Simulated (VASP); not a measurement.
Here is a VASP 6.6.1 calculation.

File INCAR:

```
SYSTEM = Al
PREC = Accurate
ENCUT = 500
EDIFF = 1E-6
ISMEAR = -1
SIGMA = 0.05
LREAL = .FALSE.
LASPH = .TRUE.
NELM = 120
ALGO = Normal
ISIF = 2
LWAVE = .FALSE.
LCHARG = .TRUE.
GGA = PS
LELF = .TRUE.
LVHAR = .TRUE.
NBANDS = 8
GGA_COMPAT = .FALSE.
```

KPOINTS

```
regular mesh
0
G
  19 19 19
  0 0 0
```

File POSCAR:

```
Al
1.0
   -1.6389083874      1.6389083874      1.6389083874
    1.6389083874     -1.6389083874      1.6389083874
    1.6389083874      1.6389083874     -1.6389083874
Al
1
Direct
    0.0000000000      0.0000000000      0.0000000000
```

Potentials or basis: VASP PAW PBE potentials, release 64 (Al).

Run with:

```console
$ cat potpaw_PBE.64/Al/POTCAR > POTCAR
$ mpirun -np 1 vasp_std > vasp.out
```

(1) What does it give for the pressure?

(2) Estimate the band gap on the k mesh.

## Answers

(1) -3.8 GPa.

(2) zero (an odd number of electrons rules out a gap without spin polarisation).

Caveat: the cell stands under tension; the PAW data sets were made with another functional, which shifts forces and pressure a little.

Time and hardware: the PBEsol single point behind this took 24 s on one MPI rank of Intel Xeon 8259CL. The host was shared, so the time is rough.
